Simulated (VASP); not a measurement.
# TlCrF4 (I4/mmm) in VASP: further runs, part 2 of 2

VASP 6.6.1. The steps go on from the part before.

### 3 Relaxation of cell and atoms, PBE, collinear spin, ferromagnetic start

This run uses another cell than the first one, of 15.64 Å³/atom.

Contents of INCAR:

```
ALGO     = Normal         # electronic algorithm
EDIFF    = 1E-7           # SCF threshold, eV
EDIFFG   = -0.08          # ionic threshold
ENCUT    = 600            # plane-wave cutoff, eV
GGA      = PE             # functional
IBRION   = 2              # ionic algorithm
ISIF     = 3              # what is computed and relaxed
ISMEAR   = 0              # smearing method
ISPIN    = 2              # spin polarisation
LASPH    = True           # aspherical terms in the spheres
LCHARG   = False          # write CHGCAR
LMAXMIX  = 4              # l up to which the mixer works
LORBIT   = 11             # projections on sites
LREAL    = False          # projectors in reciprocal space
LWAVE    = False          # write WAVECAR
MAGMOM   = 3 0 0 0 0 0    # initial moments
NELM     = 150            # most SCF steps
NSW      = 36             # ionic steps
PREC     = Accurate       # precision mode
SIGMA    = 0.15           # smearing width, eV
```

Contents of KPOINTS:

```
k-points
0
Gamma
  3 3 3
```

Contents of POSCAR:

```
TlCrF4
1.0
   -3.0553768200      3.0553768200      2.5135615300
    3.0553768200     -3.0553768200      2.5135615300
    3.0553768200      3.0553768200     -2.5135615300
Cr Tl F
1 1 4
Direct
    0.5000000000      0.5000000000      0.0000000000
    0.0000000000      0.0000000000      0.0000000000
    0.0000000000      0.3152448500      0.3152448500
    0.0000000000      0.6847551500      0.6847551500
    0.3152448500      0.0000000000      0.3152448500
    0.6847551500      0.0000000000      0.6847551500
```

Potentials or basis: VASP PAW PBE potentials, release 64 (Cr_pv, Tl_d, F).

Run with:

```bash
$ cat potpaw_PBE.64/Cr_pv/POTCAR potpaw_PBE.64/Tl_d/POTCAR potpaw_PBE.64/F/POTCAR > POTCAR
$ mpirun -np 1 vasp_std > vasp.out
```

OUTCAR:

```text
EDIFF = 1E-7
   EDIFFG = -0.08
   ENCUT = 600
   GGA = PE
   IBRION = 2
   ISIF = 3
   ISMEAR = 0
   ISPIN = 2
   LASPH = True
   LORBIT = 11
   LREAL = False
   NELM = 150
   NSW = 36
   PREC = Accurate

 ion  position               nearest neighbor table
   1  0.500  0.500  0.000-   2 2.51   2 2.51
   2  0.000  0.000  0.000-   3 1.93   4 1.93   5 1.93   6 1.93   1 2.51   1 2.51
   3  0.000  0.315  0.315-   2 1.93
   4  0.000  0.685  0.685-   2 1.93
   5  0.315  0.000  0.315-   2 1.93
   6  0.685  0.000  0.685-   2 1.93

  LATTYP: Found a body centered tetragonal cell.
 ALAT       =     6.1107536400
 C/A-ratio  =     0.8226682593

  Lattice vectors:

 A1 = (  -3.0553768200,   3.0553768200,   2.5135615300)
 A2 = (   3.0553768200,  -3.0553768200,   2.5135615300)
 A3 = (   3.0553768200,   3.0553768200,  -2.5135615300)

Analysis of symmetry for initial positions (statically):
=====================================================================
 Subroutine PRICEL returns:
 Original cell was already a primitive cell.

 Routine SETGRP: Setting up the symmetry group for a
 body centered tetragonal supercell.

 Subroutine GETGRP returns: Found 16 space group operations
 (whereof 16 operations were pure point group operations)
 out of a pool of 16 trial point group operations.

The static configuration has the point symmetry D_4h.

Analysis of symmetry for dynamics (positions and initial velocities):
[... 331 lines left out ...]

 spin component 1

 k-point     1 :       0.0000    0.0000    0.0000
  band No.  band energies     occupation
      1     -43.4706      1.00000
      2     -43.2199      1.00000
      3     -43.2199      1.00000
      4     -21.6150      1.00000
      5     -21.3572      1.00000
      6     -20.9247      1.00000
[... 583 lines left out ...]
--------------------------------------- Ionic step        9  -------------------------------------------

 number of electron      52.9999990 magnetization       4.9732434

 Free energy of the ion-electron system (eV)
  ---------------------------------------------------
  ext. energy  EPLUGINS =         0.00000000
  ---------------------------------------------------
  free energy    TOTEN  =       -23.40530381 eV

  energy without entropy =      -23.39167739  energy(sigma->0) =      -23.39849060

 E-fermi :  -0.1739     XC(G=0):  -7.8766

 val. band max:       -0.3157129357   @ k =   0.0000   0.0000   0.0000
 cond. band min:      -0.1362700276   @ k =   0.0000   0.0000   0.0000
 fundamental gap:      0.1794429081
 Fermi energy:        -0.1739380103

 spin component 1

 k-point     1 :       0.0000    0.0000    0.0000
  band No.  band energies     occupation
      1     -43.6456      1.00000
      2     -43.4231      1.00000
      3     -43.4231      1.00000
      4     -22.0304      1.00000
      5     -21.8039      1.00000
      6     -21.3941      1.00000
[... 457 lines left out ...]
  FREE ENERGIE OF THE ION-ELECTRON SYSTEM (eV)
  ---------------------------------------------------
  free  energy   TOTEN  =       -23.4053038141 eV

  energy  without entropy=      -23.3916773867  energy(sigma->0) =      -23.39849060

 reached required accuracy - stopping structural energy minimisation

 total charge

# of ion       s       p       d       tot
------------------------------------------
    1        0.067   5.996   4.292  10.356
    2        0.847   0.519   9.829  11.195
    3        1.757   4.263   0.000   6.020
    4        1.757   4.263   0.000   6.020
    5        1.757   4.263   0.000   6.020
    6        1.757   4.263   0.000   6.020
--------------------------------------------------
tot          7.942  23.568  14.122  45.631

 magnetization (x)

# of ion       s       p       d       tot
------------------------------------------
    1        0.042   0.007   4.267   4.316
    2       -0.003   0.028   0.015   0.040
    3        0.001   0.018   0.000   0.018
    4        0.001   0.018   0.000   0.018
    5        0.001   0.018   0.000   0.018
    6        0.001   0.018   0.000   0.018
--------------------------------------------------
tot          0.041   0.105   4.282   4.428
```

OSZICAR:

```text
N       E                     dE             d eps       ncg     rms          rms(c)
DAV:   1     0.570182254071E+03    0.57018E+03   -0.32651E+04   792   0.181E+03
DAV:   2     0.189830103032E+02   -0.55120E+03   -0.52993E+03   908   0.464E+02
[... 140 lines left out ...]
DAV:   5    -0.234053714497E+02    0.32963E-03   -0.16196E-03   835   0.282E-01    0.269E-01
DAV:   6    -0.234053039207E+02    0.67529E-04   -0.27616E-04   865   0.127E-01    0.528E-02
DAV:   7    -0.234053032624E+02    0.65829E-06   -0.12548E-04   801   0.729E-02    0.250E-02
DAV:   8    -0.234053040137E+02   -0.75127E-06   -0.15665E-05   890   0.235E-02    0.567E-03
DAV:   9    -0.234053039057E+02    0.10801E-06   -0.60244E-07   807   0.583E-03    0.213E-03
DAV:  10    -0.234053038141E+02    0.91622E-07   -0.14177E-07   580   0.282E-03
   9 F= -.23405304E+02 E0= -.23398491E+02  d E =-.466956E-02  mag=     4.9732
```

CONTCAR:

```text
TlCrF4
   1.00000000000000
    -3.2392584301787024    3.2392584301787024    3.0465446437105723
     3.2392584301787024   -3.2392584301787024    3.0465446437105723
     3.2392584301787024    3.2392584301787024   -3.0465446437105723
  Cr              Tl              F
     1     1     4
Direct
     0.5000000000000000    0.5000000000000000    0.0000000000000000
     0.0000000000000000    0.0000000000000000    0.0000000000000000
     0.0000000000000000    0.3217664627452467    0.3217664627452467
     0.0000000000000000    0.6782335372547534    0.6782335372547534
     0.3217664627452467    0.0000000000000000    0.3217664627452467
     0.6782335372547534    0.0000000000000000    0.6782335372547534

  0.00000000E+00  0.00000000E+00  0.00000000E+00
  0.00000000E+00  0.00000000E+00  0.00000000E+00
  0.00000000E+00  0.00000000E+00  0.00000000E+00
  0.00000000E+00  0.00000000E+00  0.00000000E+00
  0.00000000E+00  0.00000000E+00  0.00000000E+00
  0.00000000E+00  0.00000000E+00  0.00000000E+00
```

It took 7.6 min on 1 thread of Intel Xeon Platinum 8488C (Sapphire Rapids), shared host; peak memory 0.31 GiB.

Results:

```yaml
Free_energy: -23.4053 eV
Relaxed_volume: 21.31 Å³/atom
Relaxed_cell: a = 5.502 Å, b = 5.502 Å, c = 5.502 Å, α = 107.86°, β = 107.86°, γ = 112.75°
Space_group_after_relaxing_to_0.1_Å: I4/mmm (No. 139)
Energy_gained_by_relaxing: 372.5 meV/atom
Ionic_steps: 9
Pressure_after_relaxing: 0.0 GPa
Largest_force_after_relaxing: 0.004 eV/Å
Net_moment: 4.97 μB per cell
Site_moments: Cr +4.32; Tl +0.04; F +0.02 μB
Valence_electrons_inside_the_program's_atomic_spheres: Cr 10.36; Tl 11.20; F 6.02
```

Forces in eV/Å, atoms in the order of the input:
```
Cr   0.000  0.000  0.000
Tl   0.000  0.000  0.000
F   -0.004  0.000  0.000
F    0.004  0.000  0.000
F    0.000 -0.004  0.000
F    0.000  0.004  0.000
```

The path:
```csv
step,energy change (eV),largest force (eV/Å),pressure (GPa),volume (Å³)
1,0.0000,3.5823,26.18,93.86
2,-0.5265,1.7654,-5.77,133.02
3,-1.5690,0.9156,2.38,110.83
4,-1.5709,0.8608,2.70,110.37
5,-2.0418,0.5498,0.73,118.58
6,-2.2187,0.2694,-0.40,126.44
7,-2.2306,0.1768,-0.73,129.05
8,-2.2304,0.1814,0.79,126.69
9,-2.2352,0.0042,0.01,127.87
```

Final structure:
```
CELL_PARAMETERS angstrom
-3.23926 3.23926 3.04654
3.23926 -3.23926 3.04654
3.23926 3.23926 -3.04654
ATOMIC_POSITIONS crystal
Cr 0.50000 0.50000 0.00000
Tl 0.00000 0.00000 0.00000
F 0.00000 0.32177 0.32177
F 0.00000 0.67823 0.67823
F 0.32177 0.00000 0.32177
F 0.67823 0.00000 0.67823
```

Levels at points of the mesh, in eV from the Fermi level:
Spin up:
```csv
k point,band 25,band 26,band 27,band 28,band 29,band 30,band 31,band 32,band 33
"(0.00, 0.00, 0.00)",-0.96,-0.59,-0.59,-0.21,-0.19,-0.14,2.16,3.89,6.00
```
Spin down:
| k point | band 22 | band 23 | band 24 | band 25 | band 26 | band 27 |
| --- | --- | --- | --- | --- | --- | --- |
| (0.00, 0.00, 0.00) | -2.16 | -2.16 | -1.87 | 0.04 | 3.01 | 3.11 |

Caveat: the k points lie up to 0.47 Å⁻¹ apart in the final cell; the volume moved by over 15 % at a fixed basis, so the end points are rough; spin-orbit coupling is left out, which moves the levels of the heavy elements; a cell with one magnetic atom can't hold antiferromagnetic order, which such compounds often take; semilocal functionals often make such compounds metallic where correlation or magnetic order opens a gap, which also shifts bond lengths.

### 4 Single point, PBE, collinear spin, ferromagnetic start

This run uses another cell than the first one, of 24.42 Å³/atom.

Contents of INCAR:

```
ALGO     = Normal         # electronic algorithm
EDIFF    = 1E-6           # SCF threshold, eV
ENCUT    = 520            # plane-wave cutoff, eV
GGA      = PE             # functional
ISIF     = 2              # what is computed and relaxed
ISMEAR   = 0              # smearing method
ISPIN    = 2              # spin polarisation
LASPH    = True           # aspherical terms in the spheres
LCHARG   = False          # write CHGCAR
LMAXMIX  = 4              # l up to which the mixer works
LORBIT   = 11             # projections on sites
LREAL    = False          # projectors in reciprocal space
LWAVE    = False          # write WAVECAR
MAGMOM   = 2.34 0 0 0 0 0 # initial moments
NBANDS   = 40             # bands
NELM     = 150            # most SCF steps
PREC     = Accurate       # precision mode
SIGMA    = 0.1            # smearing width, eV
```

Contents of KPOINTS:

```
k-points
0
Gamma
  4 4 4
```

Contents of POSCAR:

```
TlCrF4
1.0
   -3.2028674591      3.2028674591      3.5713705854
    3.2028674591     -3.2028674591      3.5713705854
    3.2028674591      3.2028674591     -3.5713705854
Cr Tl F
1 1 4
Direct
    0.5000000000      0.5000000000      0.0000000000
    0.0000000000      0.0000000000      0.0000000000
    0.7005728803      0.7005728803      0.4011457605
    0.2994271197      0.2994271197      0.5988542395
    0.7005728803      0.2994271197      0.0000000000
    0.2994271197      0.7005728803      0.0000000000
```

Run with:

```bash
$ cat potpaw_PBE.64/Cr_pv/POTCAR potpaw_PBE.64/Tl_d/POTCAR potpaw_PBE.64/F/POTCAR > POTCAR
$ mpirun -np 1 vasp_std > vasp.out
```

It took 3 min on 1 thread of Intel Xeon Platinum 8488C (Sapphire Rapids), shared host; peak memory 0.46 GiB.

It converged, with:

```
Free energy                                           : -31.5034 eV
Pressure                                              : 0.3 GPa
Largest force                                         : 0.151 eV/Å
Band gap on the k mesh                                : 0.35 eV
Net moment                                            : 3.00 μB per cell
Site moments                                          : Cr +2.74; Tl +0.02; F +0.00 μB
Valence electrons inside the program's atomic spheres : Cr 10.72; Tl 11.06; F 6.07
```

Forces on the atoms (eV/Å):
```
Cr   0.000  0.000  0.000
Tl   0.000  0.000  0.000
F    0.107  0.107  0.000
F   -0.107 -0.107  0.000
F   -0.107  0.107  0.000
F    0.107 -0.107  0.000
```

Stress tensor (GPa, compression positive):
```
0.30 0.00 0.00
0.00 0.30 0.00
0.00 0.00 0.20
```

Levels at points of the mesh, in eV from the valence-band top:
Spin up:
```csv
k point,band 26,band 27,band 28,band 29,band 30,band 31
"(0.00, 0.00, 0.00)",-0.36,-0.04,-0.04,0.38,2.94,3.05
"(0.50, 0.00, 0.00)",-0.83,-0.04,-0.03,0.39,2.66,3.51
"(0.50, 0.50, 0.00)",-0.23,-0.04,-0.02,0.44,3.07,3.24
"(0.50, 0.50, 0.50)",-0.02,-0.02,0.00,0.35,3.06,3.10
```
Spin down:
| k point | band 21 | band 22 | band 23 | band 24 | band 25 | band 26 | band 27 | band 28 | band 29 | band 30 |
| --- | --- | --- | --- | --- | --- | --- | --- | --- | --- | --- |
| (0.00, 0.00, 0.00) | -3.10 | -3.10 | -2.94 | -2.90 | -2.47 | 1.99 | 2.24 | 2.83 | 2.83 | 3.37 |
| (0.50, 0.00, 0.00) | -3.36 | -3.06 | -3.01 | -2.54 | -2.04 | 1.34 | 2.00 | 2.79 | 2.80 | 3.93 |
| (0.50, 0.50, 0.00) | -3.31 | -3.23 | -3.02 | -2.90 | -2.57 | 2.05 | 2.33 | 2.79 | 2.82 | 3.44 |
| (0.50, 0.50, 0.50) | -3.15 | -3.08 | -3.08 | -2.64 | -2.49 | 1.98 | 2.44 | 2.79 | 2.79 | 3.42 |

Caveat: spin-orbit coupling is left out, which moves the levels of the heavy elements; a cell with one magnetic atom can't hold antiferromagnetic order, which such compounds often take. A k mesh can miss the band edges.

### 5 The runs side by side

```tsv
task	cell	k mesh	cutoff (eV)	smearing	pressure (GPa)	moment (μB)	largest force (eV/Å)
single point	a = 5.777 Å, angles 111.5, 111.5, 105.4°, 6 atoms, atomic positions A	3 × 3 × 3	520	gaussian 0.15 eV	0.2	4.99	0.09
relaxation of cell and atoms	relaxed from a = 4.999 Å, angles 104.6, 104.6, 119.6°, 6 atoms, atomic positions B	3 × 3 × 3	600	gaussian 0.15 eV	0.0	4.97	-
single point	a = 5.768 Å, angles 112.5, 112.5, 103.5°, 6 atoms, atomic positions C	4 × 4 × 4	520	gaussian 0.1 eV	0.3	3.00	0.15
```

Alike in all rows: level PBE; potentials or basis VASP PAW PBE potentials, release 64 (Cr_pv, Tl_d, F); spin collinear, ferromagnetic start.

Caveats: some runs use coarse meshes; spin-orbit coupling is left out, which moves the levels of the heavy elements; a cell with one magnetic atom can't hold antiferromagnetic order, which such compounds often take; semilocal functionals often make such compounds metallic where correlation or magnetic order opens a gap, which also shifts bond lengths (at least some runs); the volume moved by over 15 % at a fixed basis, so the end points are rough (at least some runs).

Total energies depend on the potentials used, so only differences within one code and one set of settings carry meaning.
